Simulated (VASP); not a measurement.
# NaHF2 (R-3m) in VASP: a series of runs

The runs below take NaHF2 through relaxation of cell and atoms, single point, with r2SCAN.

Everything below comes from runs of VASP 6.6.1. Logs are shortened: lines on timing, memory, paths and dates and some standing lists are left out, and cuts for length are marked.

### 1 The cell of the first run

It takes space group R-3m (No. 166, trigonal). Conventional cell: a = 3.426 Å, b = 3.426 Å, c = 13.711 Å, α = 90.00°, β = 90.00°, γ = 120.00°. Within 3.1 Å of Na (site symmetry -3m) lie 6 F at 2.29 Å and 6 H at 3.02 Å. H (site symmetry -3m) has 2 F at 1.14 Å within 1.5 Å. Within 1.5 Å of F (site symmetry 3m) lie 1 H at 1.14 Å.

### 2 Relaxation of cell and atoms, r2SCAN, target pressure 7 GPa, at which the enthalpy is minimised

POSCAR

```
NaHF2
1.0
    1.7131991806      0.9891160081      4.5703020954
   -1.7131991806      0.9891160081      4.5703020954
    0.0000000000     -1.9782320161      4.5703020954
Na H F
1 1 2
Direct
    0.0000000000      0.0000000000      0.0000000000
    0.5000000000      0.5000000000      0.5000000000
    0.4172128799      0.4172128799      0.4172128799
    0.5827871201      0.5827871201      0.5827871201
```

INCAR.step1

```
PREC = Accurate
ENCUT = 600
ISMEAR = 0
SIGMA = 0.01
LREAL = F
LASPH = T
NELM = 60
GGA = PE
ALGO = Normal
EDIFF = 1E-4
LWAVE = T
LCHARG = F
```

INCAR.step2

```
PREC = Accurate
ENCUT = 600
EDIFF = 1E-6
ISMEAR = 0
SIGMA = 0.01
LREAL = F
LASPH = T
NELM = 60
ALGO = Normal
ISIF = 3
LWAVE = F
LCHARG = F
METAGGA = R2SCAN
LMIXTAU = T
IBRION = 2
NSW = 100
EDIFFG = -0.002
PSTRESS = 70.0
ISTART = 1
```

KPOINTS

```
regular mesh
0
Gamma
  8 8 8
```

Potentials or basis: VASP PAW PBE potentials, release 64 (Na_pv, H, F).

Run with:

```
cat potpaw_PBE.64/Na_pv/POTCAR potpaw_PBE.64/H/POTCAR potpaw_PBE.64/F/POTCAR > POTCAR
cp INCAR.step1 INCAR
mpirun -np 1 vasp_std > vasp.out
cp INCAR.step2 INCAR
mpirun -np 1 vasp_std > vasp.out
```

OUTCAR:

```text
PREC = Accurate
   ENCUT = 600
   EDIFF = 1E-6
   ISMEAR = 0
   LREAL = F
   LASPH = T
   NELM = 60
   ISIF = 3
   METAGGA = R2SCAN
   IBRION = 2
   NSW = 100
   EDIFFG = -0.002
   PSTRESS = 70.0
   ISTART = 1

 ion  position               nearest neighbor table
   1  0.000  0.000  0.000-   4 2.29   3 2.29   4 2.29   4 2.29   3 2.29   3 2.29
   2  0.500  0.500  0.500-   3 1.14   4 1.14
   3  0.417  0.417  0.417-   2 1.14   1 2.29   1 2.29   1 2.29
   4  0.583  0.583  0.583-   2 1.14   1 2.29   1 2.29   1 2.29

  LATTYP: Found a trigonal (rhomboedric) cell.
 ALAT       =     4.9800665812
 COS(alpha) =     0.7633124504

  Lattice vectors:

 A1 = (   1.7131991806,   0.9891160081,   4.5703020954)
 A2 = (  -1.7131991806,   0.9891160081,   4.5703020954)
 A3 = (   0.0000000000,  -1.9782320161,   4.5703020954)

Analysis of symmetry for initial positions (statically):
=====================================================================
 Subroutine PRICEL returns:
 Original cell was already a primitive cell.

 Routine SETGRP: Setting up the symmetry group for a
 trigonal (rhombohedral) supercell.

 Subroutine GETGRP returns: Found 12 space group operations
 (whereof 12 operations were pure point group operations)
 out of a pool of 12 trial point group operations.

The static configuration has the point symmetry D_3d.

Analysis of symmetry for dynamics (positions and initial velocities):
=====================================================================
 Subroutine PRICEL returns:
 Original cell was already a primitive cell.

 Routine SETGRP: Setting up the symmetry group for a
 trigonal (rhombohedral) supercell.

 Subroutine GETGRP returns: Found 12 space group operations
 (whereof 12 operations were pure point group operations)
 out of a pool of 12 trial point group operations.

The dynamic configuration has the point symmetry D_3d.

 Subroutine INISYM returns: Found 12 space group operations
 (whereof 12 operations are pure point group operations),
 and found     1 'primitive' translations

----------------------------------------------------------------------------------------

                                     Primitive cell

  volume of cell :      46.4677

  direct lattice vectors                    reciprocal lattice vectors
     1.713199181  0.989116008  4.570302095     0.291851646  0.168500626  0.072934639
    -1.713199181  0.989116008  4.570302095    -0.291851646  0.168500626  0.072934639
     0.000000000 -1.978232016  4.570302095     0.000000000 -0.337001252  0.072934639

  length of vectors
     4.980066581  4.980066581  4.980066581     0.344803285  0.344803285  0.344803285

  position of ions in fractional coordinates (direct lattice)
     0.000000000  0.000000000  0.000000000
     0.500000000  0.500000000  0.500000000
     0.417212880  0.417212880  0.417212880
     0.582787120  0.582787120  0.582787120

  ion indices of the primitive-cell ions
   primitive index   ion index
                 1           1
                 2           2
                 3           3
                 4           4

----------------------------------------------------------------------------------------

 KPOINTS: regular mesh

Automatic generation of k-mesh.
 Grid dimensions read from file:
 generate k-points for:    8    8    8

 Generating k-lattice:

  Cartesian coordinates                     Fractional coordinates (reciprocal lattice)
     0.036481456  0.021062578  0.009116830     0.125000000  0.000000000  0.000000000
    -0.036481456  0.021062578  0.009116830     0.000000000  0.125000000  0.000000000
     0.000000000 -0.042125157  0.009116830     0.000000000  0.000000000  0.125000000

  Length of vectors
     0.043100411  0.043100411  0.043100411

  Shift w.r.t. Gamma in fractional coordinates (k-lattice)
     0.000000000  0.000000000  0.000000000

 Subroutine IBZKPT returns following result:
 ===========================================

 Found     65 irreducible k-points:

 Following reciprocal coordinates:
            Coordinates               Weight
  0.000000  0.000000  0.000000      1.000000
  0.125000  0.000000  0.000000      6.000000
  0.250000  0.000000  0.000000      6.000000
  0.375000 -0.000000  0.000000      6.000000
  0.500000  0.000000  0.000000      3.000000
  0.125000  0.125000  0.000000      6.000000
[... 16 lines left out ...]
  0.250000  0.125000  0.125000      6.000000
  0.375000  0.125000  0.125000      6.000000
 [... further k-points ...]
   k-points           NKPTS =     65   k-points in BZ     NKDIM =     65   number of bands    NBANDS=     15
   number of dos      NEDOS =    301   number of ions     NIONS =      4
   total plane-waves  NPLWV =  64000
   dimension x,y,z NGX =    40 NGY =   40 NGZ =   40
   dimension x,y,z NGXF=    80 NGYF=   80 NGZF=   80
   ions per type =               1   1   2
   NGX,Y,Z   is equivalent  to a cutoff of  13.35, 13.35, 13.35 a.u.
   NGXF,Y,Z  is equivalent  to a cutoff of  26.71, 26.71, 26.71 a.u.
 SYSTEM =  unknown system
   PREC   = accura    normal or accurate (medium, high low for compatibility)
   ISTART =      1    job   : 0-new  1-cont  2-samecut
   ICHARG =      0    charge: 1-file 2-atom 10-const
   ISPIN  =      1    spin polarized calculation?
   LNONCOLLINEAR =      F non collinear calculations
   LSORBIT =      F    spin-orbit coupling
   LASPH  =      T    aspherical Exc in radial PAW
   ENCUT  =  600.0 eV  44.10 Ry    6.64 a.u.   9.95  9.95  9.95*2*pi/ulx,y,z
   NELM   =     60;   NELMIN=  2; NELMDL=  0     # of ELM steps
   EDIFF  = 0.1E-05   stopping-criterion for ELM
   LREAL  =      F    real-space projection
   EDIFFG = -.2E-02   stopping-criterion for IOM
   NSW    =    100    number of steps for IOM
   IBRION =      2    ionic relax: 0-MD 1-quasi-New 2-CG
   NFREE  =      1    steps in history (QN), initial steepest desc. (CG)
   ISIF   =      3    stress and relaxation
   ISYM   =      2    0-nonsym 1-usesym 2-fastsym
   POTIM  = 0.5000    time-step for ionic-motion
   TEBEG  =    0.0;   TEEND  =   0.0 temperature during run
   PSTRESS=   70.0 pullay stress
   NELECT =      22.0000    total number of electrons
   NUPDOWN=      -1.0000    fix difference up-down
   EMIN   =  10.00;   EMAX   =-10.00  energy-range for DOS
   EFERMI =   0.00;   METHOD = LEGACY
   ISMEAR =     0;   SIGMA  =   0.01  broadening in eV -4-tet -1-fermi 0-gaus
   EFERMI_NEDOS =   21; number of points for ismear=-14 and -15
   IALGO  =     38    algorithm
   IMIX   =      4    mixing-type and parameters
     AMIX     =   0.40;   BMIX     =  1.00
     AMIX_MAG =   1.60;   BMIX_MAG =  1.00
  volume/ion in A,a.u.               =      11.62        78.39
  Fermi-wavevector in a.u.,A,eV,Ry     =   1.275945  2.411187 22.150772  1.628036
  Thomas-Fermi vector in A             =   2.408629
   LORBIT       =      0    0 simple, 1 ext, 2 COOP (PROOUT), +10 PAW based schemes
   METAGGA = R2SCAN    functional components
   LHFCALC =     F    Hartree Fock is set to
   AEXX    =    0.0000 exact exchange contribution
   IVDW    =     0    specifies the selected vdW correction
   LEPSILON=     F    determine dielectric tensor
   LRPA    =     F    only Hartree local field effects (RPA)
 conjugate gradient relaxation of ions
 non-spin polarized calculation
 Gauss-broadening in eV      SIGMA  =   0.01
  energy-cutoff  :      600.00
  volume of cell :       46.47
 maximum number of plane-waves:      1563
   NGX = 19   NGY = 19   NGZ = 19

--------------------------------------- Ionic step        1  -------------------------------------------

 number of electron      22.0000005 magnetization

 Free energy of the ion-electron system (eV)
  ---------------------------------------------------
  ext. energy  EPLUGINS =         0.00000000
  ---------------------------------------------------
  free energy    TOTEN  =       -22.78901490 eV

  energy without entropy =      -22.78901490  energy(sigma->0) =      -22.78901490

------------------------ aborting loop because EDIFF is reached ----------------------------------------

  FORCE on cell =-STRESS in cart. coord.  units (eV):
  Direction    XX          YY          ZZ          XY          YZ          ZX
  --------------------------------------------------------------------------------------
  -------------------------------------------------------------------------------------
  Total       -0.2022732     -0.2022732      0.0526288      0.0000000      0.0000000      0.0000000
  in kB       -6.9742520     -6.9742520      1.8146096      0.0000000      0.0000000      0.0000000
  external PRESSURE =     -74.0446315 kB  Pullay stress =      70.0000000 kB
[... 103 lines left out ...]
  energy  without entropy=      -22.7039627735  energy(sigma->0) =      -22.70396277

  enthalpy is  TOTEN    =       -20.9019072107 eV   P V=        1.8020555628

[... ionic steps 4 to 18 ...]

--------------------------------------- Ionic step       19  -------------------------------------------

 number of electron      22.0000001 magnetization

------------------------ aborting loop because EDIFF is reached ----------------------------------------
[... 75 lines left out ...]
--------------------------------------- Ionic step       21  -------------------------------------------

 number of electron      22.0000002 magnetization

 Free energy of the ion-electron system (eV)
  ---------------------------------------------------
  ext. energy  EPLUGINS =         0.00000000
  ---------------------------------------------------
  free energy    TOTEN  =       -22.67999241 eV

  energy without entropy =      -22.67999241  energy(sigma->0) =      -22.67999241

 E-fermi :  -3.5977     XC(G=0):  -9.5689

 val. band max:       -3.7063034733   @ k =   0.5000   0.5000   0.5000
 cond. band min:       4.7178651164   @ k =   0.0000   0.0000   0.0000
 fundamental gap:      8.4241685897
 Fermi energy:        -3.5977111018

 k-point     1 :       0.0000    0.0000    0.0000
  band No.  band energies     occupation
      1     -25.7244      2.00000
      2     -24.5516      2.00000
      3     -22.2043      2.00000
      4     -22.2043      2.00000
      5     -21.9427      2.00000
      6      -9.2047      2.00000
      7      -4.1963      2.00000
      8      -4.1963      2.00000
      9      -3.9643      2.00000
     10      -3.9643      2.00000
     11      -3.9472      2.00000
     12       4.7179      0.00000
     13      11.2997      0.00000
     14      12.1918      0.00000
[... 401 lines left out ...]
      2     -24.4221      2.00000
      3     -22.2246      2.00000
      4     -22.1771      2.00000
      5     -22.0962      2.00000
      6      -8.7962      2.00000
      7      -5.1229      2.00000
      8      -4.4042      2.00000
      9      -4.2489      2.00000
     10      -4.2202      2.00000
     11      -3.9529      2.00000
     12       6.7869      0.00000
     13      10.7266      0.00000
     14      13.7529      0.00000
     15      14.0916      0.00000

 [... further k-points ...]

------------------------ aborting loop because EDIFF is reached ----------------------------------------

  FORCE on cell =-STRESS in cart. coord.  units (eV):
  Direction    XX          YY          ZZ          XY          YZ          ZX
  --------------------------------------------------------------------------------------
  -------------------------------------------------------------------------------------
  Total        1.7341338      1.7341338      1.7352577     -0.0000000      0.0000000      0.0000000
  in kB       70.0615341     70.0615341     70.1069389     -0.0000000      0.0000000      0.0000000
  external PRESSURE =       0.0766690 kB  Pullay stress =      70.0000000 kB
[... 23 lines left out ...]
  energy  without entropy=      -22.6799924146  energy(sigma->0) =      -22.67999241

  enthalpy is  TOTEN    =       -20.9473816439 eV   P V=        1.7326107708

 reached required accuracy - stopping structural energy minimisation
```

It took 42 min on 1 thread of Intel Xeon 6975P-C (Granite Rapids), shared host; peak memory 0.3 GiB.

What came out:

```
Free energy                                                : -22.6800 eV
Relaxed volume                                             : 9.91 Å³/atom
Relaxed cell                                               : a = 4.934 Å, b = 4.934 Å, c = 4.934 Å, α = 37.36°, β = 37.36°, γ = 37.36°
Space group after relaxing (to 0.1 Å)                      : R-3m (No. 166)
Energy change on relaxing (the run minimises the enthalpy) : +27.3 meV/atom
Ionic steps                                                : 21
Pressure after relaxing                                    : 7.0 GPa
Band gap on the k mesh                                     : 8.42 eV (least direct gap 8.67 eV)
```

Step by step:
```tsv
step	energy change (eV)	largest force (eV/Å)	pressure (GPa)	volume (Å³)
1	0.0000	0.1004	-0.40	46.47
2	0.0318	0.5263	4.14	42.95
3	0.0851	0.7509	7.15	41.25
4	0.1751	1.1872	7.07	39.44
5	0.0951	0.1834	6.86	40.43
6	0.0941	0.1592	6.86	40.45
7	0.0961	0.1389	7.00	40.30
8	0.1060	0.0706	7.41	39.85
9	0.1455	0.1015	8.26	38.90
10	0.1249	0.0320	7.88	39.31
11	0.1039	0.3027	5.82	39.87
12	0.1172	0.0687	7.26	39.47
13	0.1167	0.0763	7.23	39.48
14	0.1032	0.0988	6.79	39.80
15	0.1120	0.0184	7.08	39.59
16	0.1103	0.0029	7.03	39.63
17	0.1105	0.0012	7.00	39.62
18	0.1112	0.0086	7.05	39.61
19	0.1106	0.0003	7.03	39.62
20	0.1102	0.0002	7.03	39.63
21	0.1090	0.0009	7.01	39.66
```

Final structure:
```
Na H F
1.0
     1.58026    0.91236    4.58423
    -1.58026    0.91236    4.58423
     0.00000   -1.82473    4.58423
Na H F
1 1 2
Direct
  0.00000 0.00000 0.00000
  0.50000 0.50000 0.50000
  0.41831 0.41831 0.41831
  0.58169 0.58169 0.58169
```

Levels at points of the mesh, in eV from the valence-band top:
```
           k point  band 7  band 8  band 9  band 10  band 11  band 12  band 13  band 14  band 15
(0.00, 0.00, 0.00)   -0.49   -0.49   -0.26    -0.26    -0.24     8.42    15.01    15.90    19.29
(0.50, 0.00, 0.00)   -2.05   -0.85   -0.78    -0.50    -0.36    13.02    13.88    16.85    17.92
(0.50, 0.50, 0.00)   -1.76   -1.18   -0.88    -0.66    -0.24    13.96    14.30    15.60    15.77
(0.50, 0.50, 0.50)   -1.38   -0.73   -0.73     0.00     0.00    10.03    11.83    18.03    20.60
```

Caveat: the cell is relaxed towards a set pressure, so the run minimises the enthalpy, not the energy; the PAW data sets were made with another functional, which shifts forces and pressure a little. A k mesh can miss the band edges.

### 3 Single point, r2SCAN

This run uses another cell than the first one, of 9.59 Å³/atom.

POSCAR

```
NaHF2
1.0
    1.5522505359      0.8961922647      4.5941284130
   -1.5522505359      0.8961922647      4.5941284130
    0.0000000000     -1.7923845294      4.5941284130
Na H F
1 1 2
Direct
    0.0000000000      0.0000000000      0.0000000000
    0.5000000000      0.5000000000      0.5000000000
    0.4189412697      0.4189412697      0.4189412697
    0.5810587303      0.5810587303      0.5810587303
```

INCAR.step1

```
SYSTEM = NaHF2
PREC = Accurate
ENCUT = 520
ISMEAR = 0
SIGMA = 0.01
LREAL = .FALSE.
LASPH = .TRUE.
NELM = 80
NBANDS = 19
GGA = PE
ALGO = Normal
EDIFF = 1E-4
LWAVE = .TRUE.
LCHARG = .FALSE.
```

INCAR.step2

```
SYSTEM = NaHF2
PREC = Accurate
ENCUT = 520
EDIFF = 1E-6
ISMEAR = 0
SIGMA = 0.01
LREAL = .FALSE.
LASPH = .TRUE.
NELM = 80
ALGO = Normal
ISIF = 2
LWAVE = .FALSE.
LCHARG = .FALSE.
METAGGA = R2SCAN
LMIXTAU = .TRUE.
NBANDS = 19
ISTART = 1
```

KPOINTS

```
Automatic mesh
0
G
  8 8 8
  0 0 0
```

Potentials or basis: VASP PAW PBE potentials, release 64 (Na_pv, H, F).

Run with:

```
cat potpaw_PBE.64/Na_pv/POTCAR potpaw_PBE.64/H/POTCAR potpaw_PBE.64/F/POTCAR > POTCAR
cp INCAR.step1 INCAR
mpirun -np 1 vasp_std > vasp.out
cp INCAR.step2 INCAR
mpirun -np 1 vasp_std > vasp.out
```

Wall time 5.8 min (1 thread of Intel Xeon 6975P-C (Granite Rapids), shared host); peak memory 0.26 GiB.

The run converged. Its results:

- Free energy: -22.5792 eV
- Pressure: 9.7 GPa
- Largest force: 0.101 eV/Å
- Band gap on the k mesh: 8.56 eV (least direct gap 8.81 eV)

Forces in eV/Å, atoms in the order of the input:
```
Na   0.000  0.000  0.000
H    0.000  0.000  0.000
F    0.000  0.000 -0.101
F    0.000  0.000  0.101
```

Stress tensor (GPa, compression positive):
```
 9.32  0.00  0.00
 0.00  9.32  0.00
 0.00  0.00 10.37
```

Levels at points of the mesh, in eV from the valence-band top:
| k point | band 7 | band 8 | band 9 | band 10 | band 11 | band 12 | band 13 | band 14 | band 15 | band 16 |
| --- | --- | --- | --- | --- | --- | --- | --- | --- | --- | --- |
| (0.00, 0.00, 0.00) | -0.49 | -0.49 | -0.29 | -0.25 | -0.25 | 8.56 | 15.15 | 15.88 | 19.47 | 22.51 |
| (0.50, 0.00, 0.00) | -2.16 | -0.94 | -0.82 | -0.55 | -0.36 | 13.21 | 14.15 | 16.83 | 18.13 | 18.85 |
| (0.50, 0.50, 0.00) | -1.86 | -1.28 | -0.90 | -0.71 | -0.27 | 14.22 | 14.54 | 15.74 | 15.86 | 19.32 |
| (0.50, 0.50, 0.50) | -1.45 | -0.73 | -0.73 | 0.00 | 0.00 | 10.16 | 11.96 | 18.23 | 20.55 | 23.48 |

Caveat: the cell stands under pressure; the PAW data sets were made with another functional, which shifts forces and pressure a little. A k mesh can miss the band edges.

[end of part 1 of 2]
